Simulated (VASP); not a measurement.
# TaSi2 (P6_422) in VASP: a series of runs, part 2 of 2

VASP 6.6.1.

## Step 5: Relaxation of cell and atoms, PBE, target pressure 10 GPa, at which the enthalpy is minimised

The input, INCAR:

```
PREC = Accurate
ENCUT = 600
EDIFF = 1E-6
ISMEAR = 0
SIGMA = 0.1
LREAL = False
LASPH = True
NELM = 100
ALGO = Normal
ISIF = 3
LWAVE = False
LCHARG = False
GGA = PE
IBRION = 2
NSW = 70
EDIFFG = -0.008
PSTRESS = 100.0
```

The input, KPOINTS:

```
Automatic mesh
0
Gamma
  9 9 6
```

The input, POSCAR:

```
TaSi2
1.0
    4.7211302079      0.0000000000      0.0000000000
   -2.3605651039      4.0886186946      0.0000000000
    0.0000000000      0.0000000000      6.5025145470
Ta Si
3 6
Direct
    0.5000000000      0.0000000000      0.0000000000
    0.5000000000      0.5000000000      0.6666666667
    0.0000000000      0.5000000000      0.3333333333
    0.1589783855      0.3179567710      0.0000000000
    0.8410216145      0.1589783855      0.6666666667
    0.6820432290      0.8410216145      0.3333333333
    0.8410216145      0.6820432290      0.0000000000
    0.1589783855      0.8410216145      0.6666666667
    0.3179567710      0.1589783855      0.3333333333
```

Potentials or basis: VASP PAW PBE potentials, release 64 (Ta_pv, Si).

The run is started by

```sh
$ cat potpaw_PBE.64/Ta_pv/POTCAR potpaw_PBE.64/Si/POTCAR > POTCAR
$ mpirun -np 1 vasp_std > vasp.out
```

OUTCAR:

```text
PREC = Accurate
   ENCUT = 600
   EDIFF = 1E-6
   ISMEAR = 0
   LREAL = False
   LASPH = True
   NELM = 100
   ISIF = 3
   GGA = PE
   IBRION = 2
   NSW = 70
   EDIFFG = -0.008
   PSTRESS = 100.0

 ion  position               nearest neighbor table
   1  0.500  0.000  0.000-   6 2.58   9 2.58   8 2.58   5 2.58   4 2.69   7 2.69   4 2.69   7 2.69
                             4 2.79   7 2.79   2 3.20   2 3.20   3 3.20   3 3.20
   2  0.500  0.500  0.667-   4 2.58   7 2.58   6 2.58   9 2.58   5 2.69   8 2.69   8 2.69   5 2.69
                             8 2.79   5 2.79   1 3.20   1 3.20   3 3.20   3 3.20
   3  0.000  0.500  0.333-   4 2.58   7 2.58   5 2.58   8 2.58   6 2.69   9 2.69   9 2.69   6 2.69
                             6 2.79   9 2.79   1 3.20   1 3.20   2 3.20   2 3.20
   4  0.159  0.318  0.000-   9 2.53   5 2.53   3 2.58   2 2.58   7 2.60   1 2.69   1 2.69   1 2.79
                             7 2.79   7 2.79   8 3.13   6 3.13
   5  0.841  0.159  0.667-   4 2.53   6 2.53   1 2.58   3 2.58   8 2.60   2 2.69   2 2.69   2 2.79
                             8 2.79   8 2.79   7 3.13   9 3.13
[... 441 lines left out ...]
  ---------------------------------------------------
  free energy    TOTEN  =       -72.06952819 eV

  energy without entropy =      -72.04792633  energy(sigma->0) =      -72.05872726

 E-fermi :   9.7778     XC(G=0): -12.2378

 val. band max:        9.7758454627   @ k =   0.3333   0.1111   0.5000
 cond. band min:       9.8016570811   @ k =   0.1111   0.1111   0.3333
 fundamental gap:      0.0258116184
 Fermi energy:         9.7778401921

 k-point     1 :       0.0000    0.0000    0.0000
  band No.  band energies     occupation
      1     -24.5119      2.00000
      2     -24.5119      2.00000
      3     -24.5068      2.00000
      4     -24.4324      2.00000
      5     -24.4324      2.00000
      6     -24.3265      2.00000
[... 877 lines left out ...]
     33      12.0829      0.00000
     34      12.2387      0.00000

 [... further k-points ...]
[... 5 lines left out ...]
  --------------------------------------------------------------------------------------
  -------------------------------------------------------------------------------------
  Total        7.8534623      7.8534623      7.8476676      0.0000000      0.0000000      0.0000000
  in kB      100.1019965    100.1019965    100.0281362      0.0000000      0.0000000      0.0000000
  external PRESSURE =       0.0773764 kB  Pullay stress =     100.0000000 kB
[... 28 lines left out ...]
  energy  without entropy=      -72.0479263294  energy(sigma->0) =      -72.05872726

  enthalpy is  TOTEN    =       -64.2240680011 eV   P V=        7.8454601844

 reached required accuracy - stopping structural energy minimisation
```

CONTCAR:

```text
TaSi2
   1.00000000000000
     4.7196290486780903    0.0000000000025516   -0.0000000000000000
    -2.3598145242868513    4.0873186525760588   -0.0000000000000000
     0.0000000000000000   -0.0000000000000000    6.5160235076476001
  Ta              Si
     3     6
Direct
     0.5000000000000000    0.0000000000000000    0.0000000000000000
     0.5000000000000000    0.5000000000000000    0.6666666667000030
     0.0000000000000000    0.5000000000000000    0.3333333332999970
     0.1589749354012222    0.3179498708024445    0.0000000000000000
     0.8410250645987777    0.1589749354012223    0.6666666667000030
     0.6820501291975555    0.8410250645987777    0.3333333332999970
     0.8410250645987777    0.6820501291975555    0.0000000000000000
     0.1589749354012222    0.8410250645987776    0.6666666667000030
     0.3179498708024445    0.1589749354012222    0.3333333332999970

  0.00000000E+00  0.00000000E+00  0.00000000E+00
  0.00000000E+00  0.00000000E+00  0.00000000E+00
  0.00000000E+00  0.00000000E+00  0.00000000E+00
  0.00000000E+00  0.00000000E+00  0.00000000E+00
  0.00000000E+00  0.00000000E+00  0.00000000E+00
  0.00000000E+00  0.00000000E+00  0.00000000E+00
  0.00000000E+00  0.00000000E+00  0.00000000E+00
  0.00000000E+00  0.00000000E+00  0.00000000E+00
  0.00000000E+00  0.00000000E+00  0.00000000E+00
```

Run time: 6.9 min. Hardware: 1 thread of Intel Xeon 6975P-C (Granite Rapids), shared host; peak memory 0.43 GiB.

What came out:

```yaml
Free_energy: -72.0695 eV
Relaxed_volume: 13.97 Å³/atom
Relaxed_cell: a = 4.720 Å, b = 4.720 Å, c = 6.516 Å, α = 90.00°, β = 90.00°, γ = 120.00°
Space_group_after_relaxing_to_0.1_Å: P6_422 (No. 181)
Energy_change_on_relaxing_the_run_minimises_the_enthalpy: -1.4 meV/atom
Ionic_steps: 6
Pressure_after_relaxing: 10.0 GPa
Largest_force_after_relaxing: 0.005 eV/Å
Band_gap_on_the_k_mesh: zero (an odd number of electrons rules out a gap without spin polarisation)
```

Forces in eV/Å, atoms in the order of the input:
```
Ta   0.000  0.000  0.000
Ta   0.000  0.000  0.000
Ta   0.000  0.000  0.000
Si   0.000  0.005  0.000
Si  -0.004  0.002  0.000
Si  -0.004 -0.002  0.000
Si   0.000 -0.005  0.000
Si   0.004 -0.002  0.000
Si   0.004  0.002  0.000
```

The path:
| step | energy change (eV) | largest force (eV/Å) | pressure (GPa) | volume (Å³) |
| --- | --- | --- | --- | --- |
| 1 | 0.0000 | 0.0047 | 10.40 | 125.52 |
| 2 | -0.0387 | 0.0133 | 9.17 | 126.15 |
| 3 | -0.0183 | 0.0033 | 9.85 | 125.80 |
| 4 | -0.0173 | 0.0029 | 9.87 | 125.78 |
| 5 | -0.0094 | 0.0055 | 10.08 | 125.65 |
| 6 | -0.0123 | 0.0045 | 10.01 | 125.70 |

Final structure:
```
Ta Si
1.0
     4.71963    0.00000    0.00000
    -2.35981    4.08732    0.00000
     0.00000    0.00000    6.51602
Ta Si
3 6
Direct
  0.50000 0.00000 0.00000
  0.50000 0.50000 0.66667
  0.00000 0.50000 0.33333
  0.15897 0.31795 0.00000
  0.84103 0.15897 0.66667
  0.68205 0.84103 0.33333
  0.84103 0.68205 0.00000
  0.15898 0.84103 0.66667
  0.31795 0.15897 0.33333
```

Levels at points of the mesh, in eV from the Fermi level:
```tsv
k point	band 26	band 27	band 28	band 29	band 30	band 31	band 32	band 33
(0.00, 0.00, 0.00)	-2.44	-2.25	-2.25	-1.48	0.71	3.09	3.09	3.67
(0.00, 0.00, 0.50)	-2.00	-1.78	-1.78	1.12	1.12	2.78	2.78	3.57
```

Caveat: the cell is relaxed towards a set pressure, so the run minimises the enthalpy, not the energy; spin-orbit coupling is left out, which moves the levels of the heavy elements; an odd number of electrons without spin polarisation forces a metal; a magnetic or distorted state may lie lower.

## Step 6: The runs side by side

```csv
task,cell,cutoff (eV),gap on the mesh (eV),pressure (GPa)
single point,"a = 4.718, b = 4.718, c = 6.515 Å, angles 90.0, 90.0, 120.0°, 9 atoms, atomic positions A",520,none,10.1
single point,"a = 4.759, b = 4.759, c = 6.555 Å, angles 90.0, 90.0, 120.0°, 9 atoms, atomic positions A",520,none,5.1
single point,"a = 4.825, b = 4.825, c = 6.618 Å, angles 90.0, 90.0, 120.0°, 9 atoms, atomic positions B",520,none,-1.9
relaxation of cell and atoms,"relaxed to 10 GPa from a = 4.721, b = 4.721, c = 6.503 Å, angles 90.0, 90.0, 120.0°, 9 atoms, atomic positions A",600,none,10.0
```

Alike in all rows: level PBE; potentials or basis VASP PAW PBE potentials, release 64 (Ta_pv, Si); no spin polarisation; k mesh 9 × 9 × 6; smearing gaussian 0.1 eV.

Caveats: spin-orbit coupling is left out, which moves the levels of the heavy elements; an odd number of electrons without spin polarisation forces a metal; a magnetic or distorted state may lie lower; the cell stands under pressure (at least some runs); the cell is relaxed towards a set pressure, so the run minimises the enthalpy, not the energy (at least some runs).

Total energies depend on the potentials used, so only differences within one code and one set of settings carry meaning.

The gap in the log of VASP goes by the Fermi energy; the results here count the filled bands.